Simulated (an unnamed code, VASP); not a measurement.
SiC7: VASP beside the unnamed code

INCAR

```
PREC     = Accurate       # precision mode
ENCUT    = 520            # plane-wave cutoff, eV
EDIFF    = 1E-6           # SCF threshold, eV
ISMEAR   = 0              # smearing method
SIGMA    = 0.02           # smearing width, eV
LREAL    = Auto         
LASPH    = T              # aspherical terms in the spheres
NELM     = 60             # most SCF steps
ALGO     = Normal         # electronic algorithm
ISIF     = 2              # what is computed and relaxed
LWAVE    = F              # write WAVECAR
LCHARG   = F              # write CHGCAR
GGA      = PE             # functional
NBANDS   = 66             # bands
```

The input KPOINTS:

```
Automatic mesh
0
Gamma
  5 5 4
```

POSCAR

```
SiC7
1.0
   -3.8153640000     -3.8153520000      0.0000330000
   -0.0000110000      3.8153310000      3.8153360000
   -3.7780270000      3.7780480000     -3.7780430000
C Si
21 3
Direct
    0.5165471796      0.0317536343      0.0057567923
    0.0087563423      0.0064696078      0.9979375055
    0.8425072303      0.1885728755      0.6874154576
    0.3316499153      0.1592420350      0.6646045031
    0.6799998288      0.3254883722      0.3540820287
    0.1362431156      0.3188560222      0.3390890849
    0.5186588248      0.4822080125      0.9726639497
    0.9794219650      0.4879967161      0.0207480246
    0.8491387585      0.6514476652      0.6724218188
    0.2974843501      0.6493375158      0.6393301526
    0.6857851535      0.8705117355      0.3059974972
    0.1615284200      0.8363494446      0.3312719871
    0.3402169410      0.1659435698      0.9060633493
    0.8385589396      0.1794887384      0.9269698012
    0.6748617887      0.3294347712      0.5936349378
    0.1501741102      0.3252449903      0.5823468269
    0.9885057425      0.4931336620      0.2603017880
    0.8427473873      0.6589916918      0.9156784809
    0.1596583441      0.8277781016      0.5727318411
    0.5090009822      0.0178203060      0.2490136208
    0.0020490864      0.0083349935      0.2393977537
    0.4998289877      0.4985978512      0.2464362389
    0.3327017431      0.6681659628      0.9131018730
    0.6693958656      0.8352942089      0.5797685419
```

Input for the unnamed code:

```yaml
crystal:
  lattice:
    - [-3.815364, -3.815352, 3.3e-05]
    - [-1.1e-05, 3.815331, 3.815336]
    - [-3.778027, 3.778048, -3.778043]
  atoms:
    - { symbol: C, position: [0.5165471796, 0.0317536343, 0.0057567923] }
    - { symbol: C, position: [0.0087563423, 0.0064696078, 0.9979375055] }
    - { symbol: C, position: [0.8425072303, 0.1885728755, 0.6874154576] }
    - { symbol: C, position: [0.3316499153, 0.159242035, 0.6646045031] }
    - { symbol: C, position: [0.6799998288, 0.3254883722, 0.3540820287] }
    - { symbol: C, position: [0.1362431156, 0.3188560222, 0.3390890849] }
    - { symbol: C, position: [0.5186588248, 0.4822080125, 0.9726639497] }
    - { symbol: C, position: [0.979421965, 0.4879967161, 0.0207480246] }
    - { symbol: C, position: [0.8491387585, 0.6514476652, 0.6724218188] }
    - { symbol: C, position: [0.2974843501, 0.6493375158, 0.6393301526] }
    - { symbol: C, position: [0.6857851535, 0.8705117355, 0.3059974972] }
    - { symbol: C, position: [0.16152842, 0.8363494446, 0.3312719871] }
    - { symbol: C, position: [0.340216941, 0.1659435698, 0.9060633493] }
    - { symbol: C, position: [0.8385589396, 0.1794887384, 0.9269698012] }
    - { symbol: C, position: [0.6748617887, 0.3294347712, 0.5936349378] }
    - { symbol: C, position: [0.1501741102, 0.3252449903, 0.5823468269] }
    - { symbol: C, position: [0.9885057425, 0.493133662, 0.260301788] }
    - { symbol: C, position: [0.8427473873, 0.6589916918, 0.9156784809] }
    - { symbol: C, position: [0.1596583441, 0.8277781016, 0.5727318411] }
    - { symbol: C, position: [0.5090009822, 0.017820306, 0.2490136208] }
    - { symbol: C, position: [0.0020490864, 0.0083349935, 0.2393977537] }
    - { symbol: Si, position: [0.4998289877, 0.4985978512, 0.2464362389] }
    - { symbol: Si, position: [0.3327017431, 0.6681659628, 0.913101873] }
    - { symbol: Si, position: [0.6693958656, 0.8352942089, 0.5797685419] }
basis:
  ecutwfc: 420
kpoints:
  mp_grid: { grid: [5, 5, 4] }
hamiltonian:
  xc: pbe
scf:
  occupations: { method: gaussian, width: 0.02 }
  n_extra_bands: 12
output:
  forces: true
  stress: true
  eigenvalues: true
  populations: true
  dos:
    method: { smearing: { sigma: 0.1, scheme: gaussian } }
    projected: true
    de: 0.02
  write_density: true
  write_potential: true
  elf: true
  volumetric_format: npy
```

Alike in both runs: task single point; functional PBE; k mesh 5 × 5 × 4; occupations gaussian, width 0.02 eV; no spin polarisation.

```csv
,VASP,unnamed code
version,VASP 6.6.1,unnamed code
potentials or method,"VASP PAW PBE potentials, release 64 (C, Si)","scalar-relativistic, plane waves, PAW"
plane-wave cutoff (eV),520,420
valence electrons in the cell,96,96
```

|  | VASP | unnamed code | unnamed code less VASP |
| --- | --- | --- | --- |
| gap on the k mesh at the Fermi level (eV) | 2.63 | 2.64 | +0.007 |
| least direct gap on the mesh (eV) | 2.63 | 2.64 | +0.007 |
| pressure (GPa) | 0.1 | 0.0 | -0.20 |
| rms of the force components (eV/Å) | 0.010 | 0.005 | -0.0050 |

Atom by atom the forces differ by 0.011 eV/Å (rms over components). The functional is the same, so the differences come from potentials, cutoffs and numerics. The unnamed code's warnings: near symmetry operations not taken.

How long it took:

|  | VASP | unnamed code |
| --- | --- | --- |
| wall time | not given | 9.4 s |
| run on | 1 core | 4 threads |
| processor | Intel Xeon Platinum 8259CL (Skylake/Cascade Lake) | Intel Xeon 6975P-C (Granite Rapids) |
| launch command | `mpirun -np 1 vasp_std > vasp.out` | `dft run input.yaml --threads 4 --pin off --max-ram 9216MiB --backend cpu --events-out ev --progress --plain --runs-dir out` |

Each run was timed once on a host shared with other jobs, which can slow it. A time includes anything else that the run computed. The unnamed code was a development build. These times show the scale of the cost.
